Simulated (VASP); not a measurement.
# TiB2 (AlB2 type) (P6/mmm) in VASP: notebook, part 2 of 2

VASP 6.6.1. The steps go on from the part before.

## 5. Single point, LDA (volume scaled by 0.88)

Input file INCAR:

```
SYSTEM = TiB2
  ALGO = Normal
  EDIFF = 1E-7
  ENCUT = 520
  ISIF = 2
  ISMEAR = -1
  LASPH = .True.
  LCHARG = .False.
  LREAL = .False.
  LWAVE = .False.
  NBANDS = 16
  NELM = 100
  PREC = Accurate
  SIGMA = 0.1
```

Input file KPOINTS:

```
k-points
0
Gamma
  11 11 9
  0 0 0
```

Input file POSCAR:

```
TiB2
1.0
    2.8830486644      0.0000000000      0.0000000000
   -1.4415243322      2.4967933837      0.0000000000
    0.0000000000      0.0000000000      2.9986484941
Ti B
1 2
Direct
    0.0000000000      0.0000000000      0.0000000000
    0.3333333333      0.6666666667      0.5000000000
    0.6666666667      0.3333333333      0.5000000000
```

Potentials or basis: VASP PAW LDA potentials, release 64 (Ti_sv, B).

On the command line:

```sh
$ cat potpaw_LDA.64/Ti_sv/POTCAR potpaw_LDA.64/B/POTCAR > POTCAR
$ mpirun -np 1 vasp_std > vasp.out
```

OUTCAR:

```text
SYSTEM = TiB2
   EDIFF = 1E-7
   ENCUT = 520
   ISIF = 2
   ISMEAR = -1
   LASPH = .True.
   LREAL = .False.
   NELM = 100
   PREC = Accurate

 ion  position               nearest neighbor table
   1  0.000  0.000  0.000-   2 2.24   3 2.24   2 2.24   3 2.24   2 2.24   2 2.24   3 2.24   3 2.24
                             3 2.24   3 2.24   2 2.24   2 2.24
   2  0.333  0.667  0.500-   3 1.66   3 1.66   3 1.66   1 2.24   1 2.24   1 2.24   1 2.24   1 2.24
                             1 2.24
   3  0.667  0.333  0.500-   2 1.66   2 1.66   2 1.66   1 2.24   1 2.24   1 2.24   1 2.24   1 2.24
                             1 2.24

  LATTYP: Found a hexagonal cell.
 ALAT       =     2.8830486644
 C/A-ratio  =     1.0400963852

  Lattice vectors:

 A1 = (   2.8830486644,   0.0000000000,   0.0000000000)
 A2 = (  -1.4415243322,   2.4967933837,   0.0000000000)
 A3 = (   0.0000000000,   0.0000000000,   2.9986484941)

Analysis of symmetry for initial positions (statically):
=====================================================================
 Subroutine PRICEL returns:
 Original cell was already a primitive cell.

 Routine SETGRP: Setting up the symmetry group for a
 hexagonal supercell.

 Subroutine GETGRP returns: Found 24 space group operations
 (whereof 24 operations were pure point group operations)
 out of a pool of 24 trial point group operations.

The static configuration has the point symmetry D_6h.

Analysis of symmetry for dynamics (positions and initial velocities):
=====================================================================
 Subroutine PRICEL returns:
 Original cell was already a primitive cell.

 Routine SETGRP: Setting up the symmetry group for a
 hexagonal supercell.

 Subroutine GETGRP returns: Found 24 space group operations
 (whereof 24 operations were pure point group operations)
 out of a pool of 24 trial point group operations.

The dynamic configuration has the point symmetry D_6h.

 Subroutine INISYM returns: Found 24 space group operations
 (whereof 24 operations are pure point group operations),
 and found     1 'primitive' translations
[... 119 lines left out ...]
  Fermi-wavevector in a.u.,A,eV,Ry     =   1.540916  2.911909 32.305973  2.374422
  Thomas-Fermi vector in A             =   2.646936
   LORBIT       =      0    0 simple, 1 ext, 2 COOP (PROOUT), +10 PAW based schemes
   GGA     = CA    functional components
   LHFCALC =     F    Hartree Fock is set to
   AEXX    =    0.0000 exact exchange contribution
   IVDW    =     0    specifies the selected vdW correction
   LEPSILON=     F    determine dielectric tensor
   LRPA    =     F    only Hartree local field effects (RPA)
 non-spin polarized calculation
  energy-cutoff  :      520.00
  volume of cell :       21.59
 maximum number of plane-waves:       606
 NGX is ok and might be reduce to    24
   NGX = 11   NGY = 11   NGZ = 11

 number of electron      17.9999998 magnetization

 Free energy of the ion-electron system (eV)
  ---------------------------------------------------
  ext. energy  EPLUGINS =         0.00000000
  ---------------------------------------------------
  free energy    TOTEN  =       -26.53676959 eV

  energy without entropy =      -26.52691403  energy(sigma->0) =      -26.53184181

 E-fermi :  11.8974     XC(G=0): -13.8075

 val. band max:       11.8697053681   @ k =   0.0909   0.0000   0.3333
 cond. band min:      11.9244445080   @ k =   0.1818   0.1818   0.1111
 fundamental gap:      0.0547391399
 Fermi energy:        11.8974309670

 k-point     1 :       0.0000    0.0000    0.0000
  band No.  band energies     occupation
      1     -43.8518      2.00000
      2     -20.6025      2.00000
      3     -20.1862      2.00000
      4     -20.1862      2.00000
      5      -2.1955      2.00000
      6       8.7821      2.00000
[... 433 lines left out ...]
      3     -20.5161      2.00000
      4     -20.2724      2.00000
      5      -0.8252      2.00000
      6       6.5876      2.00000
[... 8 lines left out ...]
     15      21.4876      0.00000
     16      22.4899      0.00000

 [... further k-points ...]

------------------------ aborting loop because EDIFF is reached ----------------------------------------

  FORCE on cell =-STRESS in cart. coord.  units (eV):
  Direction    XX          YY          ZZ          XY          YZ          ZX
  --------------------------------------------------------------------------------------
  -------------------------------------------------------------------------------------
  Total        6.2128189      6.2128189      6.1970070      0.0000000     -0.0000000      0.0000000
  in kB      461.1467356    461.1467356    459.9730957      0.0000000     -0.0000000      0.0000000
  external PRESSURE =     460.7555223 kB  Pullay stress =       0.0000000 kB

 VOLUME and BASIS-vectors are now :
 -----------------------------------------------------------------------------
  energy-cutoff  :      520.00
  volume of cell :       21.59
      direct lattice vectors                 reciprocal lattice vectors
     2.883048664  0.000000000  0.000000000     0.346855054  0.200256859  0.000000000
    -1.441524332  2.496793384  0.000000000     0.000000000  0.400513718  0.000000000
     0.000000000  0.000000000  2.998648494     0.000000000  0.000000000  0.333483568

 POSITION                                       TOTAL-FORCE (eV/Angst)
 -----------------------------------------------------------------------------------
      0.00000      0.00000      0.00000        -0.000000      0.000000      0.000000
     -0.00000      1.66453      1.49932        -0.000000     -0.000000     -0.000000
      1.44152      0.83226      1.49932         0.000000      0.000000      0.000000
 -----------------------------------------------------------------------------------
    total drift:                               -0.000000      0.000000      0.000000

  FREE ENERGIE OF THE ION-ELECTRON SYSTEM (eV)
  ---------------------------------------------------
  free  energy   TOTEN  =       -26.5367695916 eV

  energy  without entropy=      -26.5269140296  energy(sigma->0) =      -26.53184181
```

Wall time 17 s (1 thread of Intel Xeon Platinum 8488C (Sapphire Rapids), shared host); peak memory 0.14 GiB.

What came out:

| Item | Value |
| --- | --- |
| Free energy | -26.5368 eV |
| Pressure | 46.1 GPa |
| Band gap on the k mesh | zero (band 9 reaches 12.38 eV, above the bottom of band 10 at 11.61 eV) |

Levels at points of the mesh, in eV from the Fermi level:
| k point | band 5 | band 6 | band 7 | band 8 | band 9 | band 10 | band 11 | band 12 | band 13 | band 14 |
| --- | --- | --- | --- | --- | --- | --- | --- | --- | --- | --- |
| (0.00, 0.00, 0.00) | -14.09 | -3.12 | -3.12 | -2.46 | -1.90 | 2.49 | 2.49 | 4.75 | 4.75 | 6.49 |

Caveat: the cell differs from its parent crystal (volume scaled by 0.88).

## 6. Single point, LDA

This run uses another cell than the first one, of 7.69 Å³/atom, 1.175 times its volume.

Input file INCAR:

```
SYSTEM = TiB2
ALGO = Normal
EDIFF = 1E-6
ENCUT = 520
GGA = CA
ISIF = 2
ISMEAR = -1
LASPH = .True.
LCHARG = .False.
LREAL = .False.
LWAVE = .False.
NBANDS = 16
NELM = 80
PREC = Accurate
SIGMA = 0.1
```

KPOINTS is that of step 5.

Input file POSCAR:

```
TiB2
1.0
    2.9400914201      0.0000000000      0.0000000000
   -1.4700457100      2.5461938593      0.0000000000
    0.0000000000      0.0000000000      3.0800163248
Ti B
1 2
Direct
    0.0000000000      0.0000000000      0.0000000000
    0.3333333333      0.6666666667      0.5000000000
    0.6666666667      0.3333333333      0.5000000000
```

Potentials or basis: VASP PAW LDA potentials, release 64 (Ti_sv, B).

On the command line:

```sh
$ cat potpaw_LDA.64/Ti_sv/POTCAR potpaw_LDA.64/B/POTCAR > POTCAR
$ mpirun -np 1 vasp_std > vasp.out
```

It took 17 s on 1 thread of Intel Xeon Platinum 8488C (Sapphire Rapids), shared host; peak memory 0.14 GiB.

The run converged. Its results:

* Free energy: -26.8353 eV
* Pressure: 20.0 GPa
* Band gap on the k mesh: zero (band 9 reaches 11.47 eV, above the bottom of band 10 at 10.88 eV)

Levels at points of the mesh, in eV from the Fermi level:
| k point | band 6 | band 7 | band 8 | band 9 | band 10 | band 11 | band 12 | band 13 |
| --- | --- | --- | --- | --- | --- | --- | --- | --- |
| (0.00, 0.00, 0.00) | -2.91 | -2.91 | -2.30 | -2.02 | 2.26 | 2.26 | 4.32 | 4.32 |

## 7. Summary

| cell | gap on the mesh (eV) | pressure (GPa) |
| --- | --- | --- |
| a = 2.802, b = 2.802, c = 2.887 Å, angles 90.0, 90.0, 120.0°, 3 atoms | none | 95.8 |
| a = 2.883, b = 2.883, c = 2.999 Å, angles 90.0, 90.0, 120.0°, 3 atoms | none | 46.1 |
| a = 2.940, b = 2.940, c = 3.080 Å, angles 90.0, 90.0, 120.0°, 3 atoms | none | 20.0 |

Alike in all rows: task single point; level LDA; potentials or basis VASP PAW LDA potentials, release 64 (Ti_sv, B); no spin polarisation; k mesh 11 × 11 × 9; cutoff (eV) 520; smearing fermi-dirac 0.1 eV.

Total energies depend on the potentials used, so only differences within one code and one set of settings carry meaning.
